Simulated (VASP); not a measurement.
# Ge (R-3) in VASP: notebook, part 2 of 2

VASP 6.6.1. Earlier steps stand in the parts before.

**5. Single point, LDA**

This run uses another cell than the first one, of 24.65 Å³/atom.

Input file INCAR:

```
  PREC = Accurate
  ENCUT = 520
  EDIFF = 1E-6
  ISMEAR = 0
  SIGMA = 0.15
  LREAL = F
  LASPH = T
  NELM = 80
  ALGO = Fast
  ISIF = 2
  LWAVE = F
  LCHARG = T
  GGA = CA
  LVHAR = T
  NBANDS = 66
  KPAR = 4
```

Input file KPOINTS:

```
Automatic mesh
0
Gamma
  9 9 9
```

Input file POSCAR:

```
Ge
1.0
    5.1241000000      2.9584005144      2.1684000000
   -5.1241000000      2.9584005144      2.1684000000
    0.0000000000     -5.9168010287      2.1684000000
Ge
8
Direct
    0.7160372198      0.7160372198      0.7160372198
    0.2839627802      0.2839627802      0.2839627802
    0.0289443365      0.7253625346      0.5322921793
    0.5322921793      0.0289443365      0.7253625346
    0.7253625346      0.5322921793      0.0289443365
    0.9710556635      0.2746374654      0.4677078207
    0.4677078207      0.9710556635      0.2746374654
    0.2746374654      0.4677078207      0.9710556635
```

Potentials or basis: VASP PAW LDA potentials, release 64 (Ge_d).

Launch:

```sh
> cat potpaw_LDA.64/Ge_d/POTCAR > POTCAR
> mpirun -np 4 vasp_std > vasp.out
```

OUTCAR:

```text
PREC = Accurate
   ENCUT = 520
   EDIFF = 1E-6
   ISMEAR = 0
   LREAL = F
   LASPH = T
   NELM = 80
   ISIF = 2
   GGA = CA

 ion  position               nearest neighbor table
   1  0.716  0.716  0.716-   4 2.58   5 2.58   3 2.58   2 2.81
   2  0.284  0.284  0.284-   7 2.58   8 2.58   6 2.58   1 2.81
   3  0.029  0.725  0.532-   1 2.58   6 2.62   5 2.70   4 2.70
   4  0.532  0.029  0.725-   1 2.58   7 2.62   5 2.70   3 2.70
   5  0.725  0.532  0.029-   1 2.58   8 2.62   3 2.70   4 2.70
   6  0.971  0.275  0.468-   2 2.58   3 2.62   8 2.70   7 2.70
   7  0.468  0.971  0.275-   2 2.58   4 2.62   8 2.70   6 2.70
   8  0.275  0.468  0.971-   2 2.58   5 2.62   6 2.70   7 2.70

  LATTYP: Found a trigonal (rhomboedric) cell.
 ALAT       =     6.3016262166
 COS(alpha) =    -0.3223910782

  Lattice vectors:

 A1 = (   5.1241000000,   2.9584005144,   2.1684000000)
 A2 = (  -5.1241000000,   2.9584005144,   2.1684000000)
 A3 = (   0.0000000000,  -5.9168010287,   2.1684000000)

Analysis of symmetry for initial positions (statically):
=====================================================================
 Subroutine PRICEL returns:
 Original cell was already a primitive cell.

 Routine SETGRP: Setting up the symmetry group for a
 trigonal (rhombohedral) supercell.

 Subroutine GETGRP returns: Found  6 space group operations
 (whereof  6 operations were pure point group operations)
 out of a pool of 12 trial point group operations.

The static configuration has the point symmetry S_6 .

Analysis of symmetry for dynamics (positions and initial velocities):
=====================================================================
 Subroutine PRICEL returns:
 Original cell was already a primitive cell.

 Routine SETGRP: Setting up the symmetry group for a
 trigonal (rhombohedral) supercell.

 Subroutine GETGRP returns: Found  6 space group operations
 (whereof  6 operations were pure point group operations)
 out of a pool of 12 trial point group operations.

The dynamic configuration has the point symmetry S_6 .

 Subroutine INISYM returns: Found  6 space group operations
 (whereof  6 operations are pure point group operations),
 and found     1 'primitive' translations

----------------------------------------------------------------------------------------

                                     Primitive cell

  volume of cell :     197.2265

  direct lattice vectors                    reciprocal lattice vectors
     5.124100000  2.958400514  2.168400000     0.097578111  0.056336749  0.153723175
    -5.124100000  2.958400514  2.168400000    -0.097578111  0.056336749  0.153723175
     0.000000000 -5.916801029  2.168400000     0.000000000 -0.112673498  0.153723175

  length of vectors
     6.301626217  6.301626217  6.301626217     0.190594154  0.190594154  0.190594154

  position of ions in fractional coordinates (direct lattice)
     0.716037220  0.716037220  0.716037220
     0.283962780  0.283962780  0.283962780
     0.028944336  0.725362535  0.532292179
     0.532292179  0.028944336  0.725362535
     0.725362535  0.532292179  0.028944336
     0.971055664  0.274637465  0.467707821
     0.467707821  0.971055664  0.274637465
     0.274637465  0.467707821  0.971055664

  ion indices of the primitive-cell ions
   primitive index   ion index
[... 42 lines left out ...]
  0.111111  0.111111  0.000000      6.000000
[... 16 lines left out ...]
  0.444444  0.222222  0.000000      6.000000
 -0.444444  0.000000 -0.222222      6.000000
 [... further k-points ...]
   k-points           NKPTS =    125   k-points in BZ     NKDIM =    125   number of bands    NBANDS=     66
   number of dos      NEDOS =    301   number of ions     NIONS =      8
   total plane-waves  NPLWV = 110592
   dimension x,y,z NGX =    48 NGY =   48 NGZ =   48
   dimension x,y,z NGXF=    96 NGYF=   96 NGZF=   96
   ions per type =               8
   NGX,Y,Z   is equivalent  to a cutoff of  12.66, 12.66, 12.66 a.u.
   NGXF,Y,Z  is equivalent  to a cutoff of  25.33, 25.33, 25.33 a.u.
 SYSTEM =  unknown system
   PREC   = accura    normal or accurate (medium, high low for compatibility)
   ISTART =      0    job   : 0-new  1-cont  2-samecut
   ICHARG =      2    charge: 1-file 2-atom 10-const
   ISPIN  =      1    spin polarized calculation?
   LNONCOLLINEAR =      F non collinear calculations
   LSORBIT =      F    spin-orbit coupling
   LASPH  =      T    aspherical Exc in radial PAW
   ENCUT  =  520.0 eV  38.22 Ry    6.18 a.u.  11.72 11.72 11.72*2*pi/ulx,y,z
   NELM   =     80;   NELMIN=  2; NELMDL= -5     # of ELM steps
   EDIFF  = 0.1E-05   stopping-criterion for ELM
   LREAL  =      F    real-space projection
   EDIFFG = 0.1E-04   stopping-criterion for IOM
   NSW    =      0    number of steps for IOM
   IBRION =     -1    ionic relax: 0-MD 1-quasi-New 2-CG
   NFREE  =      0    steps in history (QN), initial steepest desc. (CG)
   ISIF   =      2    stress and relaxation
   ISYM   =      2    0-nonsym 1-usesym 2-fastsym
   POTIM  = 0.5000    time-step for ionic-motion
   TEBEG  =    0.0;   TEEND  =   0.0 temperature during run
   PSTRESS=    0.0 pullay stress
   NELECT =     112.0000    total number of electrons
   NUPDOWN=      -1.0000    fix difference up-down
   EMIN   =  10.00;   EMAX   =-10.00  energy-range for DOS
   EFERMI =   0.00;   METHOD = LEGACY
   ISMEAR =     0;   SIGMA  =   0.15  broadening in eV -4-tet -1-fermi 0-gaus
   EFERMI_NEDOS =   21; number of points for ismear=-14 and -15
   IALGO  =     68    algorithm
   IMIX   =      4    mixing-type and parameters
     AMIX     =   0.40;   BMIX     =  1.00
     AMIX_MAG =   1.60;   BMIX_MAG =  1.00
  volume/ion in A,a.u.               =      24.65       166.37
  Fermi-wavevector in a.u.,A,eV,Ry     =   1.355686  2.561875 25.005936  1.837884
  Thomas-Fermi vector in A             =   2.482753
   LORBIT       =      0    0 simple, 1 ext, 2 COOP (PROOUT), +10 PAW based schemes
   GGA     = CA    functional components
   LHFCALC =     F    Hartree Fock is set to
   AEXX    =    0.0000 exact exchange contribution
   IVDW    =     0    specifies the selected vdW correction
   LEPSILON=     F    determine dielectric tensor
   LRPA    =     F    only Hartree local field effects (RPA)
 non-spin polarized calculation
 RMM-DIIS sequential band-by-band and
 Gauss-broadening in eV      SIGMA  =   0.15
  energy-cutoff  :      520.00
  volume of cell :      197.23
 maximum number of plane-waves:      5333
   NGX = 23   NGY = 23   NGZ = 23

 number of electron     112.0000007 magnetization

 Free energy of the ion-electron system (eV)
  ---------------------------------------------------
  ext. energy  EPLUGINS =         0.00000000
  ---------------------------------------------------
  free energy    TOTEN  =       -39.13199759 eV

  energy without entropy =      -39.10902152  energy(sigma->0) =      -39.12050956

 E-fermi :   3.6395     XC(G=0): -10.0678

 val. band max:        3.6389667566   @ k =   0.3333  -0.3333  -0.4444
 cond. band min:       3.6429998725   @ k =   0.4444   0.4444   0.3333
 fundamental gap:      0.0040331158
 Fermi energy:         3.6394849899

 k-point     1 :       0.0000    0.0000    0.0000
  band No.  band energies     occupation
      1     -20.9754      2.00000
      2     -20.9754      2.00000
      3     -20.9728      2.00000
      4     -20.9673      2.00000
      5     -20.9673      2.00000
      6     -20.9582      2.00000
[... 1645 lines left out ...]
     65       7.9681      0.00000
     66       8.2498      0.00000

 [... further k-points ...]

------------------------ aborting loop because EDIFF is reached ----------------------------------------

  FORCE on cell =-STRESS in cart. coord.  units (eV):
  Direction    XX          YY          ZZ          XY          YZ          ZX
  --------------------------------------------------------------------------------------
  -------------------------------------------------------------------------------------
  Total       -9.9762363     -9.9762363    -15.3108637      0.0000000     -0.0000000      0.0000000
  in kB      -81.0423626    -81.0423626   -124.3784264      0.0000003     -0.0000000      0.0000000
  external PRESSURE =     -95.4877172 kB  Pullay stress =       0.0000000 kB

 VOLUME and BASIS-vectors are now :
 -----------------------------------------------------------------------------
  energy-cutoff  :      520.00
  volume of cell :      197.23
      direct lattice vectors                 reciprocal lattice vectors
     5.124100000  2.958400514  2.168400000     0.097578111  0.056336749  0.153723175
    -5.124100000  2.958400514  2.168400000    -0.097578111  0.056336749  0.153723175
     0.000000000 -5.916801029  2.168400000     0.000000000 -0.112673498  0.153723175

 POSITION                                       TOTAL-FORCE (eV/Angst)
 -----------------------------------------------------------------------------------
      0.00000      0.00000      4.65797         0.000000     -0.000000     -0.636437
      0.00000      0.00000      1.84723         0.000000      0.000000      0.636437
     -3.56852     -0.91793      2.78986         0.250469      0.007897     -0.294523
      2.57920     -2.63146      2.78986        -0.132073      0.212964     -0.294523
      0.98931      3.54939      2.78986        -0.118396     -0.220861     -0.294523
      3.56852      0.91793      3.71534        -0.250469     -0.007897      0.294523
     -2.57920      2.63146      3.71534         0.132073     -0.212964      0.294523
     -0.98931     -3.54939      3.71534         0.118396      0.220861      0.294523
 -----------------------------------------------------------------------------------
    total drift:                               -0.000000      0.000000      0.000000

  FREE ENERGIE OF THE ION-ELECTRON SYSTEM (eV)
  ---------------------------------------------------
  free  energy   TOTEN  =       -39.1319975945 eV

  energy  without entropy=      -39.1090215223  energy(sigma->0) =      -39.12050956
```

Run time: 9.8 min. Hardware: 4 MPI ranks of Oxide Virtual Turin-like, shared host; peak memory 0.97 GiB.

Results:

```yaml
Free_energy: -39.1320 eV
Pressure: -9.5 GPa
Largest_force: 0.636 eV/Å
Band_gap_on_the_k_mesh: zero (bands 56 and 57 overlap by 0.63 eV)
```

Forces on the atoms (eV/Å):
```
Ge   0.000  0.000 -0.636
Ge   0.000  0.000  0.636
Ge   0.250  0.008 -0.295
Ge  -0.132  0.213 -0.295
Ge  -0.118 -0.221 -0.295
Ge  -0.250 -0.008  0.295
Ge   0.132 -0.213  0.295
Ge   0.118  0.221  0.295
```

Levels at points of the mesh, in eV from the Fermi level:
| k point | band 54 | band 55 | band 56 | band 57 | band 58 | band 59 |
| --- | --- | --- | --- | --- | --- | --- |
| (0.00, 0.00, 0.00) | -0.91 | -0.91 | -0.31 | 1.20 | 1.49 | 1.49 |

Caveat: the cell stands under tension; semilocal functionals underestimate gaps, and a narrow one can read as zero.

**6. Single point, LDA**

This run uses another cell than the first one, of 22.36 Å³/atom.

Input file INCAR:

```
PREC     = Accurate       # precision mode
ENCUT    = 520            # plane-wave cutoff, eV
EDIFF    = 1E-6           # SCF threshold, eV
ISMEAR   = 0              # smearing method
SIGMA    = 0.15           # smearing width, eV
LREAL    = F              # projectors in reciprocal space
LASPH    = T              # aspherical terms in the spheres
NELM     = 60             # most SCF steps
ALGO     = Fast           # electronic algorithm
ISIF     = 2              # what is computed and relaxed
LWAVE    = F              # write WAVECAR
LCHARG   = F              # write CHGCAR
GGA      = CA             # functional
NBANDS   = 66             # bands
```

Input file KPOINTS:

```
regular mesh
0
Gamma
  9 9 9
```

Edit POSCAR of step 5 so:

```diff
@@ -2,5 +2,5 @@
 1.0
-    5.1241000000      2.9584005144      2.1684000000
-   -5.1241000000      2.9584005144      2.1684000000
-    0.0000000000     -5.9168010287      2.1684000000
+    4.8800810720      2.8175161206      2.1684000000
+   -4.8800810720      2.8175161206      2.1684000000
+    0.0000000000     -5.6350322412      2.1684000000
 Ge
```

Potentials or basis: VASP PAW LDA potentials, release 64 (Ge_d).

Launch:

```sh
> cat potpaw_LDA.64/Ge_d/POTCAR > POTCAR
> mpirun -np 1 vasp_std > vasp.out
```

OUTCAR:

```text
PREC = Accurate
   ENCUT = 520
   EDIFF = 1E-6
   ISMEAR = 0
   LREAL = F
   LASPH = T
   NELM = 60
   ISIF = 2
   GGA = CA

 ion  position               nearest neighbor table
   1  0.716  0.716  0.716-   4 2.46   3 2.46   5 2.46   2 2.81
   2  0.284  0.284  0.284-   7 2.46   6 2.46   8 2.46   1 2.81
   3  0.029  0.725  0.532-   1 2.46   6 2.52   4 2.66   5 2.66
   4  0.532  0.029  0.725-   1 2.46   7 2.52   5 2.66   3 2.66
   5  0.725  0.532  0.029-   1 2.46   8 2.52   4 2.66   3 2.66
   6  0.971  0.275  0.468-   2 2.46   3 2.52   7 2.66   8 2.66
   7  0.468  0.971  0.275-   2 2.46   4 2.52   8 2.66   6 2.66
   8  0.275  0.468  0.971-   2 2.46   5 2.52   7 2.66   6 2.66

  LATTYP: Found a trigonal (rhomboedric) cell.
 ALAT       =     6.0378429028
 COS(alpha) =    -0.3065332045

  Lattice vectors:

 A1 = (   4.8800810720,   2.8175161206,   2.1684000000)
 A2 = (  -4.8800810720,   2.8175161206,   2.1684000000)
 A3 = (   0.0000000000,  -5.6350322412,   2.1684000000)

Analysis of symmetry for initial positions (statically):
=====================================================================
 Subroutine PRICEL returns:
 Original cell was already a primitive cell.

 Routine SETGRP: Setting up the symmetry group for a
 trigonal (rhombohedral) supercell.

 Subroutine GETGRP returns: Found  6 space group operations
 (whereof  6 operations were pure point group operations)
 out of a pool of 12 trial point group operations.

The static configuration has the point symmetry S_6 .

Analysis of symmetry for dynamics (positions and initial velocities):
=====================================================================
 Subroutine PRICEL returns:
 Original cell was already a primitive cell.

 Routine SETGRP: Setting up the symmetry group for a
 trigonal (rhombohedral) supercell.

 Subroutine GETGRP returns: Found  6 space group operations
[... 139 lines left out ...]
   LORBIT       =      0    0 simple, 1 ext, 2 COOP (PROOUT), +10 PAW based schemes
   GGA     = CA    functional components
   LHFCALC =     F    Hartree Fock is set to
   AEXX    =    0.0000 exact exchange contribution
   IVDW    =     0    specifies the selected vdW correction
   LEPSILON=     F    determine dielectric tensor
   LRPA    =     F    only Hartree local field effects (RPA)
 non-spin polarized calculation
 RMM-DIIS sequential band-by-band and
 Gauss-broadening in eV      SIGMA  =   0.15
  energy-cutoff  :      520.00
  volume of cell :      178.89
 maximum number of plane-waves:      4832
 NGX is ok and might be reduce to    48

 number of electron     112.0000000 magnetization

 Free energy of the ion-electron system (eV)
  ---------------------------------------------------
  ext. energy  EPLUGINS =         0.00000000
  ---------------------------------------------------
  free energy    TOTEN  =       -39.74324093 eV

  energy without entropy =      -39.72583812  energy(sigma->0) =      -39.73453953

 E-fermi :   4.5697     XC(G=0): -10.5210

 val. band max:        4.5625138773   @ k =   0.4444   0.4444   0.4444
 cond. band min:       4.5705000717   @ k =  -0.4444  -0.4444   0.2222
 fundamental gap:      0.0079861945
 Fermi energy:         4.5696680014

 k-point     1 :       0.0000    0.0000    0.0000
  band No.  band energies     occupation
      1     -20.1840      2.00000
      2     -20.1840      2.00000
      3     -20.1687      2.00000
      4     -20.1679      2.00000
      5     -20.1679      2.00000
      6     -20.1418      2.00000
[... 1645 lines left out ...]
     65       8.9033      0.00000
     66       9.6897      0.00000

 [... further k-points ...]

------------------------ aborting loop because EDIFF is reached ----------------------------------------

  FORCE on cell =-STRESS in cart. coord.  units (eV):
  Direction    XX          YY          ZZ          XY          YZ          ZX
  --------------------------------------------------------------------------------------
  -------------------------------------------------------------------------------------
  Total       -2.3794225     -2.3794225    -14.0224382     -0.0000000     -0.0000000      0.0000000
  in kB      -21.3107160    -21.3107160   -125.5885425     -0.0000000     -0.0000000      0.0000000
  external PRESSURE =     -56.0699915 kB  Pullay stress =       0.0000000 kB

 VOLUME and BASIS-vectors are now :
 -----------------------------------------------------------------------------
  energy-cutoff  :      520.00
  volume of cell :      178.89
      direct lattice vectors                 reciprocal lattice vectors
     4.880081072  2.817516121  2.168400000     0.102457314  0.059153758  0.153723175
    -4.880081072  2.817516121  2.168400000    -0.102457314  0.059153758  0.153723175
     0.000000000 -5.635032241  2.168400000     0.000000000 -0.118307516  0.153723175

 POSITION                                       TOTAL-FORCE (eV/Angst)
 -----------------------------------------------------------------------------------
      0.00000      0.00000      4.65797         0.000000     -0.000000     -0.811737
      0.00000      0.00000      1.84723         0.000000     -0.000000      0.811737
     -3.39858     -0.87421      2.78986         0.179672      0.351541     -0.152185
      2.45638     -2.50615      2.78986        -0.394280     -0.020170     -0.152185
      0.94220      3.38036      2.78986         0.214608     -0.331371     -0.152185
      3.39858      0.87421      3.71534        -0.179672     -0.351541      0.152185
     -2.45638      2.50615      3.71534         0.394280      0.020170      0.152185
     -0.94220     -3.38036      3.71534        -0.214608      0.331371      0.152185
 -----------------------------------------------------------------------------------
    total drift:                               -0.000000      0.000000      0.000000

  FREE ENERGIE OF THE ION-ELECTRON SYSTEM (eV)
  ---------------------------------------------------
  free  energy   TOTEN  =       -39.7432409348 eV

  energy  without entropy=      -39.7258381224  energy(sigma->0) =      -39.73453953
```

stdout:

```text
POSCAR found type information on POSCAR Ge
 POSCAR found :  1 types and       8 ions
 scaLAPACK will be used
 LDA part: xc-table for (Slater(with rela. corr.)+CA(PZ))
 , standard interpolation
 POSCAR, INCAR and KPOINTS ok, starting setup
 FFT: planning ... GRIDC
 FFT: planning ... GRID_SOFT
 FFT: planning ... GRID
 WAVECAR not read
 entering main loop
WARNING in EDDRMM: call to ZHEGV failed, returncode =   6  3     56
WARNING in EDDRMM: call to ZHEGV failed, returncode =   8  4     56
WARNING in EDDRMM: call to ZHEGV failed, returncode =   6  3     56
WARNING in EDDRMM: call to ZHEGV failed, returncode =   8  4     56
WARNING in EDDRMM: call to ZHEGV failed, returncode =   6  3     52
```

It took 49 min on 1 thread of Oxide Virtual Turin-like, shared host; peak memory 0.89 GiB.

Results:

```
Free energy            : -39.7432 eV
Pressure               : -5.6 GPa
Largest force          : 0.812 eV/Å
Band gap on the k mesh : zero (bands 56 and 57 overlap by 0.75 eV)
```

Forces in eV/Å, atoms in the order of the input:
```
Ge   0.000  0.000 -0.812
Ge   0.000  0.000  0.812
Ge   0.180  0.352 -0.152
Ge  -0.394 -0.020 -0.152
Ge   0.215 -0.331 -0.152
Ge  -0.180 -0.352  0.152
Ge   0.394  0.020  0.152
Ge  -0.215  0.331  0.152
```

Stress tensor (GPa, compression positive):
```
 -2.13   0.00   0.00
  0.00  -2.13   0.00
  0.00   0.00 -12.56
```

Caveat: the stress differs along the axes, from -13 to -2 GPa; semilocal functionals underestimate gaps, and a narrow one can read as zero.

**7. Overview**

```csv
cell,gap on the mesh (eV),pressure (GPa),largest force (eV/Å)
"a = 6.076 Å, angles 111.6°, 8 atoms",none,2.5,1.43
"a = 6.143 Å, angles 111.4°, 8 atoms",none,-1.4,0.94
"a = 5.693 Å, angles 109.1°, 8 atoms",none,10.8,0.72
"a = 6.302 Å, angles 108.8°, 8 atoms",none,-9.5,0.64
"a = 6.038 Å, angles 107.9°, 8 atoms",none,-5.6,0.81
```

Alike in all rows: task single point; level LDA; potentials or basis VASP PAW LDA potentials, release 64 (Ge_d); no spin polarisation; k mesh 9 × 9 × 9; cutoff (eV) 520; smearing gaussian 0.15 eV.

Caveats: semilocal functionals underestimate gaps, and a narrow one can read as zero; the stress differs along the axes, from -3 to 13 GPa (at least some runs); forces of over 1 eV/Å act on the atoms, so gaps and moduli don't describe the material at rest (at least some runs); the stress differs along the axes, from -5 to 6 GPa (at least some runs); the stress differs along the axes, from 4 to 14 GPa (at least some runs); the cell stands under tension (at least some runs); the stress differs along the axes, from -13 to -2 GPa (at least some runs).

Total energies depend on the potentials used, so only differences within one code and one set of settings carry meaning.

The gap in the log of VASP goes by the Fermi energy; the results here count the filled bands.